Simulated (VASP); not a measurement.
# WS2 in VASP: single point with PBEsol+D3(BJ)

Aim: the single point of WS2 with PBEsol+D3(BJ).

All numbers are computed with VASP 6.6.1; they aren't measurements. Logs are shortened: lines on timing, memory, paths and dates and some standing lists are left out, and cuts for length are marked.

**1. The cell of the first run**

The cell holds a sheet with vacuum, 3 atoms: a = 3.124 Å, b = 3.124 Å, c = 30.080 Å, α = 90.00°, β = 90.00°, γ = 120.00°.

**2. Single point, PBEsol+D3(BJ)**

INCAR reads:

```
SYSTEM = WS2
PREC = Accurate
ENCUT = 400
EDIFF = 1E-6
ISMEAR = 0
SIGMA = 0.03
LREAL = .FALSE.
LASPH = .TRUE.
NELM = 120
ALGO = Normal
ISIF = 2
LWAVE = .FALSE.
LCHARG = .FALSE.
LDIPOL = .TRUE.
IDIPOL = 3
DIPOL = 0.5 0.5 0.285
GGA = PS
IVDW = 12
NBANDS = 20
GGA_COMPAT = .FALSE.
NELMDL = -8
```

KPOINTS reads:

```
Automatic mesh
0
G
  12 12 1
  0 0 0
```

POSCAR reads:

```
WS2
1.0
    3.1238469720      0.0000000000      0.0000000000
   -1.5619234860      2.7053308353      0.0000000000
    0.0000000000      0.0000000000     30.0800000023
S W
2 1
Direct
    0.6666666667      0.3333333333      0.2326289469
    0.6666666667      0.3333333333      0.3371848828
    0.3333333333      0.6666666667      0.2849069149
```

Potentials or basis: VASP PAW PBE potentials, release 64 (S, W_sv).

Command:

```bash
> cat potpaw_PBE.64/S/POTCAR potpaw_PBE.64/W_sv/POTCAR > POTCAR
> mpirun -np 1 vasp_std > vasp.out
```

OUTCAR:

```text
SYSTEM = WS2
   PREC = Accurate
   ENCUT = 400
   EDIFF = 1E-6
   ISMEAR = 0
   LREAL = .FALSE.
   LASPH = .TRUE.
   NELM = 120
   ISIF = 2
   GGA = PS
   IVDW = 12
   NELMDL = -8
 IVDW          = 12

 ion  position               nearest neighbor table
   1  0.667  0.333  0.233-   3 2.39   3 2.39   3 2.39
   2  0.667  0.333  0.337-   3 2.39   3 2.39   3 2.39
   3  0.333  0.667  0.285-   2 2.39   2 2.39   2 2.39   1 2.39   1 2.39   1 2.39

  LATTYP: Found a hexagonal cell.
 ALAT       =     3.1238469720
 C/A-ratio  =     9.6291528593

  Lattice vectors:

 A1 = (   3.1238469720,   0.0000000000,   0.0000000000)
 A2 = (  -1.5619234860,   2.7053308353,   0.0000000000)
 A3 = (   0.0000000000,   0.0000000000,  30.0800000023)

Analysis of symmetry for initial positions (statically):
=====================================================================
 Subroutine PRICEL returns:
 Original cell was already a primitive cell.

 Routine SETGRP: Setting up the symmetry group for a
 hexagonal supercell.

 Subroutine GETGRP returns: Found 12 space group operations
 (whereof  6 operations were pure point group operations)
 out of a pool of 24 trial point group operations.

The static configuration has the point symmetry C_3v.
 The point group associated with its full space group is D_3h.

Analysis of symmetry for dynamics (positions and initial velocities):
=====================================================================
 Subroutine PRICEL returns:
 Original cell was already a primitive cell.

 Routine SETGRP: Setting up the symmetry group for a
 hexagonal supercell.

 Subroutine GETGRP returns: Found 12 space group operations
 (whereof  6 operations were pure point group operations)
 out of a pool of 24 trial point group operations.

The dynamic configuration has the point symmetry C_3v.
 The point group associated with its full space group is D_3h.

 Subroutine INISYM returns: Found 12 space group operations
 (whereof  6 operations are pure point group operations),
 and found     1 'primitive' translations

----------------------------------------------------------------------------------------

                                     Primitive cell

  volume of cell :     254.2073

  direct lattice vectors                    reciprocal lattice vectors
     3.123846972  0.000000000  0.000000000     0.320118114  0.184820279  0.000000000
    -1.561923486  2.705330835  0.000000000     0.000000000  0.369640558  0.000000000
     0.000000000  0.000000000 30.080000002     0.000000000  0.000000000  0.033244681

  length of vectors
     3.123846972  3.123846972 30.080000002     0.369640558  0.369640558  0.033244681

  position of ions in fractional coordinates (direct lattice)
     0.666666667  0.333333333  0.232628947
     0.666666667  0.333333333  0.337184883
     0.333333333  0.666666667  0.284906915

  ion indices of the primitive-cell ions
   primitive index   ion index
                 1           1
                 2           2
                 3           3

----------------------------------------------------------------------------------------

 KPOINTS: Automatic mesh

Automatic generation of k-mesh.
 Grid dimensions read from file:
 generate k-points for:   12   12    1

 Generating k-lattice:

  Cartesian coordinates                     Fractional coordinates (reciprocal lattice)
     0.026676509  0.015401690  0.000000000     0.083333333  0.000000000  0.000000000
     0.000000000  0.030803380  0.000000000     0.000000000  0.083333333  0.000000000
     0.000000000  0.000000000  0.033244681     0.000000000  0.000000000  1.000000000

  Length of vectors
     0.030803380  0.030803380  0.033244681

  Shift w.r.t. Gamma in fractional coordinates (k-lattice)
     0.000000000  0.000000000  0.000000000

 Subroutine IBZKPT returns following result:
 ===========================================

 Found     19 irreducible k-points:

 Following reciprocal coordinates:
            Coordinates               Weight
  0.000000  0.000000  0.000000      1.000000
  0.083333 -0.000000  0.000000      6.000000
  0.166667 -0.000000  0.000000      6.000000
  0.250000 -0.000000  0.000000      6.000000
  0.333333  0.000000  0.000000      6.000000
  0.416667 -0.000000  0.000000      6.000000
[... 11 lines left out ...]
  0.333333  0.250000  0.000000     12.000000
  0.333333  0.333333  0.000000      2.000000
   k-points           NKPTS =     19   k-points in BZ     NKDIM =     19   number of bands    NBANDS=     20
   number of dos      NEDOS =    301   number of ions     NIONS =      3
   total plane-waves  NPLWV =  78400
   dimension x,y,z NGX =    20 NGY =   20 NGZ =  196
   dimension x,y,z NGXF=    40 NGYF=   40 NGZF=  392
   ions per type =               2   1
   NGX,Y,Z   is equivalent  to a cutoff of  10.64, 10.64, 10.83 a.u.
   NGXF,Y,Z  is equivalent  to a cutoff of  21.29, 21.29, 21.67 a.u.
 SYSTEM =  WS2
   PREC   = accura    normal or accurate (medium, high low for compatibility)
   ISTART =      0    job   : 0-new  1-cont  2-samecut
   ICHARG =      2    charge: 1-file 2-atom 10-const
   ISPIN  =      1    spin polarized calculation?
   LNONCOLLINEAR =      F non collinear calculations
   LSORBIT =      F    spin-orbit coupling
   LASPH  =      T    aspherical Exc in radial PAW
   ENCUT  =  400.0 eV  29.40 Ry    5.42 a.u.   5.09  5.09 49.05*2*pi/ulx,y,z
   NELM   =    120;   NELMIN=  2; NELMDL= -8     # of ELM steps
   EDIFF  = 0.1E-05   stopping-criterion for ELM
   LREAL  =      F    real-space projection
   EDIFFG = 0.1E-04   stopping-criterion for IOM
   NSW    =      0    number of steps for IOM
   IBRION =     -1    ionic relax: 0-MD 1-quasi-New 2-CG
   NFREE  =      0    steps in history (QN), initial steepest desc. (CG)
   ISIF   =      2    stress and relaxation
   ISYM   =      2    0-nonsym 1-usesym 2-fastsym
   POTIM  = 0.5000    time-step for ionic-motion
   TEBEG  =    0.0;   TEEND  =   0.0 temperature during run
   PSTRESS=    0.0 pullay stress
   NELECT =      26.0000    total number of electrons
   NUPDOWN=      -1.0000    fix difference up-down
   EMIN   =  10.00;   EMAX   =-10.00  energy-range for DOS
   EFERMI =   0.00;   METHOD = LEGACY
   ISMEAR =     0;   SIGMA  =   0.03  broadening in eV -4-tet -1-fermi 0-gaus
   EFERMI_NEDOS =   21; number of points for ismear=-14 and -15
   IALGO  =     38    algorithm
   IMIX   =      4    mixing-type and parameters
     AMIX     =   0.40;   BMIX     =  1.00
     AMIX_MAG =   1.60;   BMIX_MAG =  1.00
  volume/ion in A,a.u.               =      84.74       571.83
  Fermi-wavevector in a.u.,A,eV,Ry     =   0.765602  1.446779  7.975015  0.586147
  Thomas-Fermi vector in A             =   1.865759
   LORBIT       =      0    0 simple, 1 ext, 2 COOP (PROOUT), +10 PAW based schemes
   GGA     = PS    functional components
   LHFCALC =     F    Hartree Fock is set to
   AEXX    =    0.0000 exact exchange contribution
   IVDW    =    12    specifies the selected vdW correction
   LEPSILON=     F    determine dielectric tensor
   LRPA    =     F    only Hartree local field effects (RPA)
 non-spin polarized calculation
 Gauss-broadening in eV      SIGMA  =   0.03
  energy-cutoff  :      400.00
  volume of cell :      254.21
 maximum number of plane-waves:      4653
   NGX = 11   NGY = 11   NGZ = 99

 dipolmoment           0.000000      0.000000     -0.000026 electrons x Angstroem

 number of electron      26.0000005 magnetization

 dipolmoment           0.000000      0.000000      0.000005 electrons x Angstroem

 Free energy of the ion-electron system (eV)
  ---------------------------------------------------
  ext. energy  EPLUGINS =         0.00000000
  ---------------------------------------------------
  free energy    TOTEN  =       -25.24178960 eV

  energy without entropy =      -25.24178960  energy(sigma->0) =      -25.24178960

 E-fermi :  -2.8903     XC(G=0):  -2.6364

 val. band max:       -3.0787399131   @ k =   0.3333   0.3333   0.0000
 cond. band min:      -1.0882199309   @ k =   0.1667   0.1667   0.0000
 fundamental gap:      1.9905199821
 Fermi energy:        -2.8903485192

 k-point     1 :       0.0000    0.0000    0.0000
  band No.  band energies     occupation
      1     -76.9577      2.00000
      2     -41.2547      2.00000
      3     -41.0333      2.00000
      4     -41.0333      2.00000
      5     -18.0491      2.00000
      6     -16.3553      2.00000
[... 12 lines left out ...]
     19       2.2966      0.00000
     20       2.5895      0.00000

 k-point     2 :       0.0833   -0.0000    0.0000
  band No.  band energies     occupation
      1     -76.9562      2.00000
      2     -41.2496      2.00000
      3     -41.0615      2.00000
      4     -41.0398      2.00000
      5     -17.9247      2.00000
      6     -16.3086      2.00000
[... 12 lines left out ...]
     19       2.4403      0.00000
     20       2.7917      0.00000

 k-point     3 :       0.1667   -0.0000    0.0000
  band No.  band energies     occupation
      1     -76.9522      2.00000
      2     -41.2356      2.00000
      3     -41.1378      2.00000
      4     -41.0575      2.00000
      5     -17.5696      2.00000
      6     -16.1758      2.00000
[... 12 lines left out ...]
     19       2.8587      0.00000
     20       3.2344      0.00000

 k-point     4 :       0.2500   -0.0000    0.0000
  band No.  band energies     occupation
      1     -76.9466      2.00000
      2     -41.2405      2.00000
      3     -41.2164      2.00000
      4     -41.0816      2.00000
      5     -17.0397      2.00000
      6     -15.9797      2.00000
[... 314 lines left out ...]
 k-point    18 :       0.3333    0.2500    0.0000
  band No.  band energies     occupation
      1     -76.9335      2.00000
      2     -41.3706      2.00000
      3     -41.2484      2.00000
      4     -41.1708      2.00000
      5     -15.4464      2.00000
      6     -15.3717      2.00000
[... 12 lines left out ...]
     19       4.7961      0.00000
     20       6.1258      0.00000

 k-point    19 :       0.3333    0.3333    0.0000
  band No.  band energies     occupation
      1     -76.9328      2.00000
      2     -41.3379      2.00000
      3     -41.2983      2.00000
      4     -41.1682      2.00000
      5     -15.3400      2.00000
      6     -15.3223      2.00000
[... 12 lines left out ...]
     19       4.1870      0.00000
     20       6.3030      0.00000

------------------------ aborting loop because EDIFF is reached ----------------------------------------

 vacuum level on the upper side and lower side of the slab       (xc-potential included)        -0.007        -0.007

 Edisp (eV)   -0.75641

 E8    (eV) :    -0.5100

  FORCE on cell =-STRESS in cart. coord.  units (eV):
  Direction    XX          YY          ZZ          XY          YZ          ZX
  --------------------------------------------------------------------------------------
  -------------------------------------------------------------------------------------
  Total       0.03180     0.03180     0.03601    -0.00000     0.00000     0.00000
  in kB       0.20045     0.20045     0.22696    -0.00000     0.00000     0.00000
  external pressure =        0.21 kB  Pullay stress =        0.00 kB

 VOLUME and BASIS-vectors are now :
 -----------------------------------------------------------------------------
  energy-cutoff  :      400.00
  volume of cell :      254.21
      direct lattice vectors                 reciprocal lattice vectors
     3.123846972  0.000000000  0.000000000     0.320118114  0.184820279  0.000000000
    -1.561923486  2.705330835  0.000000000     0.000000000  0.369640558  0.000000000
     0.000000000  0.000000000 30.080000002     0.000000000  0.000000000  0.033244681

 POSITION                                       TOTAL-FORCE (eV/Angst)
 -----------------------------------------------------------------------------------
      1.56192      0.90178      6.99748        -0.000000     -0.000000     -0.020050
      1.56192      0.90178     10.14252         0.000000      0.000000      0.020050
     -0.00000      1.80355      8.57000         0.000000      0.000000     -0.000000
 -----------------------------------------------------------------------------------
    total drift:                                0.000001     -0.000000      0.000219

  FREE ENERGIE OF THE ION-ELECTRON SYSTEM (eV)
  ---------------------------------------------------
  free  energy   TOTEN  =       -25.9981988937 eV

  energy  without entropy=      -25.9981988937  energy(sigma->0) =      -25.99819889

 vacuum level on the upper side and lower side of the slab         2.593         2.593
```

Run time: 2.9 min. Hardware: 1 thread of Intel Xeon 8259CL, shared host; peak memory 0.28 GiB.

What came out:

| Property | Result |
| --- | --- |
| Free energy | -25.9982 eV |
| Largest force | 0.020 eV/Å |
| Band gap on the k mesh | 1.99 eV (least direct gap 2.04 eV) |
| Dispersion energy per atom | -0.252 eV |

Forces in eV/Å, atoms in the order of the input:
```
S    0.000  0.000 -0.020
S    0.000  0.000  0.020
W    0.000  0.000  0.000
```

Levels at points of the mesh, in eV from the valence-band top:
```tsv
k point	band 10	band 11	band 12	band 13	band 14	band 15	band 16	band 17
(0.00, 0.00, 0.00)	-2.28	-1.52	-1.52	-0.22	3.05	3.05	3.20	3.20
(0.50, 0.00, 0.00)	-3.43	-2.26	-1.13	-0.99	3.11	3.48	4.10	4.90
```

Caveat: the PAW data sets were made with another functional, which shifts forces and pressure a little; spin-orbit coupling is left out, which moves the levels of the heavy elements.
